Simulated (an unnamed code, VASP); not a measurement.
## Two plane-wave programs on Te

```
Te
1.0
     5.46338    0.00000    0.00000
    -2.73169    4.73143    0.00000
     0.00000    0.00000    3.26633
Te
3
Direct
  0.00000 0.00000 0.00000
  0.33333 0.66667 0.50000
  0.66667 0.33333 0.50000
```

Alike in both runs: task single point; functional LDA; k mesh 8 × 8 × 11; occupations fermi-dirac, width 0.1 eV; no spin polarisation.

```csv
,VASP,unnamed code
version,VASP 6.6.1,unnamed code
potentials or method,"VASP PAW LDA potentials, release 64 (Te)","plane waves (420 eV) with PAW, scalar-relativistic"
plane-wave cutoff (eV),520,420
valence electrons in the cell,18,48
```

VASP gave:

- pressure (GPa): -2.4
- traceless stress, the component that is largest in VASP (GPa): -1.43

Question: What did the unnamed code give for the same quantities?

Answer: Pressure (GPa): -2.4; traceless stress, the component that is largest in VASP (GPa): -1.42.

The unnamed code warns that its potentials were made for another functional, while VASP's fit it. LDA's correlation is that of Perdew and Zunger in VASP and of Perdew and Wang (1992) in the unnamed code. VASP's potentials hold 18 valence electrons a cell and the unnamed code's 48, so a difference there can come from the potentials and not from the codes.

Spin-orbit coupling is off throughout.
